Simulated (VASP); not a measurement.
# HfO2 (Fm-3m) in VASP: notebook

The runs below take HfO2 through single point, with LDA.

Everything below comes from runs of VASP 6.6.1. Logs are shortened: lines on timing, memory, paths and dates and some standing lists are left out, and cuts for length are marked.

## 1. The cell of the first run

The structure is cubic, space group Fm-3m (No. 225). Conventional cell: a = 5.030 Å, b = 5.030 Å, c = 5.030 Å, α = 90.00°, β = 90.00°, γ = 90.00°. Hf (site symmetry m-3m) has 8 O at 2.18 Å within 2.9 Å. O (site symmetry -43m) has 4 Hf at 2.18 Å and 6 O at 2.51 to 2.52 Å within 2.9 Å.

## 2. Single point, LDA

INCAR reads:

```
SYSTEM = HfO2
  PREC = Accurate
  ENCUT = 600
  EDIFF = 1E-6
  ISMEAR = 0
  SIGMA = 0.1
  LREAL = .False.
  LASPH = .True.
  NELM = 120
  ALGO = Normal
  ISIF = 2
  LWAVE = .False.
  LCHARG = .False.
  GGA = CA
  NBANDS = 18
  GGA_COMPAT = .False.
```

KPOINTS reads:

```
Automatic mesh
0
Gamma
  6 6 6
  0 0 0
```

POSCAR reads:

```
HfO2
1.0
    0.0000000000      2.5150000000      2.5150000000
    2.5150000000      0.0000000000      2.5150000000
    2.5150000000      2.5150000000      0.0000000000
Hf O
1 2
Direct
    0.0000000000      0.0000000000      0.0000000000
    0.2500000000      0.2500000000      0.2500000000
    0.7500000000      0.7500000000      0.7500000000
```

Potentials or basis: VASP PAW LDA potentials, release 64 (Hf_pv, O).

On the command line:

```bash
cat potpaw_LDA.64/Hf_pv/POTCAR potpaw_LDA.64/O/POTCAR > POTCAR
mpirun -np 1 vasp_std > vasp.out
```

OUTCAR:

```text
SYSTEM = HfO2
   PREC = Accurate
   ENCUT = 600
   EDIFF = 1E-6
   ISMEAR = 0
   LREAL = .False.
   LASPH = .True.
   NELM = 120
   ISIF = 2
   GGA = CA

 ion  position               nearest neighbor table
   1  0.000  0.000  0.000-   3 2.18   3 2.18   3 2.18   2 2.18   3 2.18   2 2.18   2 2.18   2 2.18

   2  0.250  0.250  0.250-   1 2.18   1 2.18   1 2.18   1 2.18
   3  0.750  0.750  0.750-   1 2.18   1 2.18   1 2.18   1 2.18

  LATTYP: Found a face centered cubic cell.
 ALAT       =     5.0300000000

  Lattice vectors:

 A1 = (   0.0000000000,   2.5150000000,   2.5150000000)
 A2 = (   2.5150000000,   0.0000000000,   2.5150000000)
 A3 = (   2.5150000000,   2.5150000000,   0.0000000000)

Analysis of symmetry for initial positions (statically):
=====================================================================
 Subroutine PRICEL returns:
 Original cell was already a primitive cell.

 Routine SETGRP: Setting up the symmetry group for a
 face centered cubic supercell.

 Subroutine GETGRP returns: Found 48 space group operations
 (whereof 48 operations were pure point group operations)
 out of a pool of 48 trial point group operations.

The static configuration has the point symmetry O_h .

Analysis of symmetry for dynamics (positions and initial velocities):
=====================================================================
 Subroutine PRICEL returns:
 Original cell was already a primitive cell.

 Routine SETGRP: Setting up the symmetry group for a
 face centered cubic supercell.

 Subroutine GETGRP returns: Found 48 space group operations
 (whereof 48 operations were pure point group operations)
 out of a pool of 48 trial point group operations.

The dynamic configuration has the point symmetry O_h .

 Subroutine INISYM returns: Found 48 space group operations
 (whereof 48 operations are pure point group operations),
 and found     1 'primitive' translations

----------------------------------------------------------------------------------------

                                     Primitive cell

  volume of cell :      31.8159

  direct lattice vectors                    reciprocal lattice vectors
     0.000000000  2.515000000  2.515000000    -0.198807157  0.198807157  0.198807157
     2.515000000  0.000000000  2.515000000     0.198807157 -0.198807157  0.198807157
     2.515000000  2.515000000  0.000000000     0.198807157  0.198807157 -0.198807157

  length of vectors
     3.556747109  3.556747109  3.556747109     0.344344097  0.344344097  0.344344097

  position of ions in fractional coordinates (direct lattice)
     0.000000000  0.000000000  0.000000000
     0.250000000  0.250000000  0.250000000
     0.750000000  0.750000000  0.750000000

  ion indices of the primitive-cell ions
   primitive index   ion index
                 1           1
                 2           2
                 3           3

----------------------------------------------------------------------------------------

 KPOINTS: Automatic mesh

Automatic generation of k-mesh.
 Grid dimensions read from file:
 generate k-points for:    6    6    6

 Generating k-lattice:

  Cartesian coordinates                     Fractional coordinates (reciprocal lattice)
    -0.033134526  0.033134526  0.033134526     0.166666667  0.000000000  0.000000000
     0.033134526 -0.033134526  0.033134526     0.000000000  0.166666667  0.000000000
     0.033134526  0.033134526 -0.033134526     0.000000000  0.000000000  0.166666667

  Length of vectors
     0.057390683  0.057390683  0.057390683

  Shift w.r.t. Gamma in fractional coordinates (k-lattice)
     0.000000000  0.000000000  0.000000000

 Subroutine IBZKPT returns following result:
 ===========================================

 Found     16 irreducible k-points:

 Following reciprocal coordinates:
            Coordinates               Weight
  0.000000  0.000000  0.000000      1.000000
  0.166667  0.000000  0.000000      8.000000
  0.333333  0.000000  0.000000      8.000000
  0.500000  0.000000  0.000000      4.000000
  0.166667  0.166667  0.000000      6.000000
  0.333333  0.166667  0.000000     24.000000
[... 8 lines left out ...]
 -0.333333  0.333333  0.166667     24.000000
 -0.333333  0.500000  0.166667     12.000000
   k-points           NKPTS =     16   k-points in BZ     NKDIM =     16   number of bands    NBANDS=     18
   number of dos      NEDOS =    301   number of ions     NIONS =      3
   total plane-waves  NPLWV =  21952
   dimension x,y,z NGX =    28 NGY =   28 NGZ =   28
   dimension x,y,z NGXF=    56 NGYF=   56 NGZF=   56
   ions per type =               1   2
   NGX,Y,Z   is equivalent  to a cutoff of  13.09, 13.09, 13.09 a.u.
   NGXF,Y,Z  is equivalent  to a cutoff of  26.17, 26.17, 26.17 a.u.
 SYSTEM =  HfO2
   PREC   = accura    normal or accurate (medium, high low for compatibility)
   ISTART =      0    job   : 0-new  1-cont  2-samecut
   ICHARG =      2    charge: 1-file 2-atom 10-const
   ISPIN  =      1    spin polarized calculation?
   LNONCOLLINEAR =      F non collinear calculations
   LSORBIT =      F    spin-orbit coupling
   LASPH  =      T    aspherical Exc in radial PAW
   ENCUT  =  600.0 eV  44.10 Ry    6.64 a.u.   7.10  7.10  7.10*2*pi/ulx,y,z
   NELM   =    120;   NELMIN=  2; NELMDL= -5     # of ELM steps
   EDIFF  = 0.1E-05   stopping-criterion for ELM
   LREAL  =      F    real-space projection
   EDIFFG = 0.1E-04   stopping-criterion for IOM
   NSW    =      0    number of steps for IOM
   IBRION =     -1    ionic relax: 0-MD 1-quasi-New 2-CG
   NFREE  =      0    steps in history (QN), initial steepest desc. (CG)
   ISIF   =      2    stress and relaxation
   ISYM   =      2    0-nonsym 1-usesym 2-fastsym
   POTIM  = 0.5000    time-step for ionic-motion
   TEBEG  =    0.0;   TEEND  =   0.0 temperature during run
   PSTRESS=    0.0 pullay stress
   NELECT =      22.0000    total number of electrons
   NUPDOWN=      -1.0000    fix difference up-down
   EMIN   =  10.00;   EMAX   =-10.00  energy-range for DOS
   EFERMI =   0.00;   METHOD = LEGACY
   ISMEAR =     0;   SIGMA  =   0.10  broadening in eV -4-tet -1-fermi 0-gaus
   EFERMI_NEDOS =   21; number of points for ismear=-14 and -15
   IALGO  =     38    algorithm
   IMIX   =      4    mixing-type and parameters
     AMIX     =   0.40;   BMIX     =  1.00
     AMIX_MAG =   1.60;   BMIX_MAG =  1.00
  volume/ion in A,a.u.               =      10.61        71.57
  Fermi-wavevector in a.u.,A,eV,Ry     =   1.447664  2.735688 28.514147  2.095731
  Thomas-Fermi vector in A             =   2.565593
   LORBIT       =      0    0 simple, 1 ext, 2 COOP (PROOUT), +10 PAW based schemes
   GGA     = CA    functional components
   LHFCALC =     F    Hartree Fock is set to
   AEXX    =    0.0000 exact exchange contribution
   IVDW    =     0    specifies the selected vdW correction
   LEPSILON=     F    determine dielectric tensor
   LRPA    =     F    only Hartree local field effects (RPA)
 non-spin polarized calculation
 Gauss-broadening in eV      SIGMA  =   0.10
  energy-cutoff  :      600.00
  volume of cell :       31.82
 maximum number of plane-waves:      1073
   NGX = 15   NGY = 15   NGZ = 15

 number of electron      21.9999995 magnetization

 Free energy of the ion-electron system (eV)
  ---------------------------------------------------
  ext. energy  EPLUGINS =         0.00000000
  ---------------------------------------------------
  free energy    TOTEN  =       -33.05572117 eV

  energy without entropy =      -33.05572117  energy(sigma->0) =      -33.05572117

 E-fermi :   4.7311     XC(G=0): -12.4371

 val. band max:        4.2617336654   @ k =   0.5000   0.5000   0.0000
 cond. band min:       7.9195725303   @ k =   0.5000   0.5000   0.0000
 fundamental gap:      3.6578388649
 Fermi energy:         4.7311126028

 k-point     1 :       0.0000    0.0000    0.0000
  band No.  band energies     occupation
      1     -25.1252      2.00000
      2     -25.1252      2.00000
      3     -25.1252      2.00000
      4     -14.3624      2.00000
      5     -11.0789      2.00000
      6      -1.2940      2.00000
[... 10 lines left out ...]
     17      14.9296      0.00000
     18      17.0038      0.00000

 k-point     2 :       0.1667    0.0000    0.0000
  band No.  band energies     occupation
      1     -25.2582      2.00000
      2     -25.1397      2.00000
      3     -25.1397      2.00000
      4     -13.9733      2.00000
      5     -11.3922      2.00000
      6      -1.0252      2.00000
[... 10 lines left out ...]
     17      14.4704      0.00000
     18      16.9922      0.00000

 k-point     3 :       0.3333    0.0000    0.0000
  band No.  band energies     occupation
      1     -25.5072      2.00000
      2     -25.1685      2.00000
      3     -25.1685      2.00000
      4     -13.2648      2.00000
      5     -11.8029      2.00000
      6      -0.4851      2.00000
[... 10 lines left out ...]
     17      13.9245      0.00000
     18      16.4991      0.00000

 k-point     4 :       0.5000    0.0000    0.0000
  band No.  band energies     occupation
      1     -25.6243      2.00000
      2     -25.1828      2.00000
      3     -25.1828      2.00000
      4     -13.0511      2.00000
      5     -11.7986      2.00000
      6      -0.2384      2.00000
[... 207 lines left out ...]
      4     -12.5856      2.00000
      5     -12.1679      2.00000
      6      -0.9063      2.00000
[... 10 lines left out ...]
     17      15.2151      0.00000
     18      16.9826      0.00000

 k-point    15 :      -0.3333    0.3333    0.1667
  band No.  band energies     occupation
      1     -25.5154      2.00000
      2     -25.3960      2.00000
      3     -25.2380      2.00000
      4     -12.4365      2.00000
      5     -12.1204      2.00000
      6      -0.8931      2.00000
[... 10 lines left out ...]
     17      16.0158      0.00000
     18      16.9751      0.00000

 k-point    16 :      -0.3333    0.5000    0.1667
  band No.  band energies     occupation
      1     -25.5587      2.00000
      2     -25.3675      2.00000
      3     -25.2704      2.00000
      4     -12.3578      2.00000
      5     -12.0935      2.00000
      6      -1.8293      2.00000
[... 10 lines left out ...]
     17      16.9813      0.00000
     18      17.3208      0.00000

------------------------ aborting loop because EDIFF is reached ----------------------------------------

  FORCE on cell =-STRESS in cart. coord.  units (eV):
  Direction    XX          YY          ZZ          XY          YZ          ZX
  --------------------------------------------------------------------------------------
  -------------------------------------------------------------------------------------
  Total       -1.6110840     -1.6110840     -1.6110840      0.0000000     -0.0000000      0.0000000
  in kB      -81.1306234    -81.1306234    -81.1306234      0.0000000     -0.0000000      0.0000000
  external PRESSURE =     -81.1306234 kB  Pullay stress =       0.0000000 kB

 VOLUME and BASIS-vectors are now :
 -----------------------------------------------------------------------------
  energy-cutoff  :      600.00
  volume of cell :       31.82
      direct lattice vectors                 reciprocal lattice vectors
     0.000000000  2.515000000  2.515000000    -0.198807157  0.198807157  0.198807157
     2.515000000  0.000000000  2.515000000     0.198807157 -0.198807157  0.198807157
     2.515000000  2.515000000  0.000000000     0.198807157  0.198807157 -0.198807157

 POSITION                                       TOTAL-FORCE (eV/Angst)
 -----------------------------------------------------------------------------------
      0.00000      0.00000      0.00000         0.000000     -0.000000     -0.000000
      1.25750      1.25750      1.25750        -0.000000     -0.000000     -0.000000
      3.77250      3.77250      3.77250         0.000000      0.000000      0.000000
 -----------------------------------------------------------------------------------
    total drift:                                0.000000      0.000000      0.000000

  FREE ENERGIE OF THE ION-ELECTRON SYSTEM (eV)
  ---------------------------------------------------
  free  energy   TOTEN  =       -33.0557211733 eV

  energy  without entropy=      -33.0557211733  energy(sigma->0) =      -33.05572117
```

Wall time 13 s (1 thread of Intel Xeon 8481C, shared host); peak memory 0.15 GiB.

What came out:

```yaml
Free_energy: -33.0557 eV
Pressure: -8.1 GPa
Band_gap_on_the_k_mesh: 3.66 eV
```

Caveat: the cell stands under tension; spin-orbit coupling is left out, which moves the levels of the heavy elements. A k mesh can miss the band edges.

## 3. Single point, LDA

This run uses another cell than the first one, of 10.43 Å³/atom.

INCAR reads:

```
SYSTEM = HfO2
PREC = Accurate
ENCUT = 600
EDIFF = 1E-6
ISMEAR = 0
SIGMA = 0.02
LREAL = .FALSE.
LASPH = .TRUE.
NELM = 120
ALGO = Normal
ISIF = 2
LWAVE = .FALSE.
LCHARG = .FALSE.
NBANDS = 18
GGA_COMPAT = .FALSE.
```

KPOINTS reads:

```
regular mesh
0
G
  8 8 8
  0 0 0
```

POSCAR reads:

```
HfO2
1.0
    0.0000000000      2.5008846597      2.5008846597
    2.5008846597      0.0000000000      2.5008846597
    2.5008846597      2.5008846597      0.0000000000
Hf O
1 2
Direct
    0.0000000000      0.0000000000      0.0000000000
    0.2500000000      0.2500000000      0.2500000000
    0.7500000000      0.7500000000      0.7500000000
```

Potentials or basis: VASP PAW LDA potentials, release 64 (Hf_pv, O).

On the command line:

```bash
cat potpaw_LDA.64/Hf_pv/POTCAR potpaw_LDA.64/O/POTCAR > POTCAR
mpirun -np 1 vasp_std > vasp.out
```

It took 14 s on 1 thread of Intel Xeon 8481C, shared host; peak memory 0.15 GiB.

The run converged. Its results:

| Quantity | Value |
| --- | --- |
| Free energy | -33.0738 eV |
| Pressure | -3.6 GPa |
| Band gap on the k mesh | 3.70 eV |

Levels at points of the mesh, in eV from the valence-band top:
| k point | band 7 | band 8 | band 9 | band 10 | band 11 | band 12 | band 13 | band 14 | band 15 | band 16 |
| --- | --- | --- | --- | --- | --- | --- | --- | --- | --- | --- |
| (0.00, 0.00, 0.00) | -5.66 | -5.66 | -0.63 | -0.63 | -0.63 | 3.78 | 3.78 | 6.02 | 10.89 | 10.89 |
| (0.50, 0.00, 0.00) | -4.59 | -3.13 | -2.85 | -1.88 | -1.88 | 4.57 | 4.57 | 7.33 | 8.93 | 9.75 |
| (0.50, 0.50, 0.00) | -3.57 | -3.57 | -1.62 | -1.62 | 0.00 | 3.70 | 5.54 | 6.97 | 8.45 | 8.45 |

Caveat: the cell stands under tension; spin-orbit coupling is left out, which moves the levels of the heavy elements. A k mesh can miss the band edges.
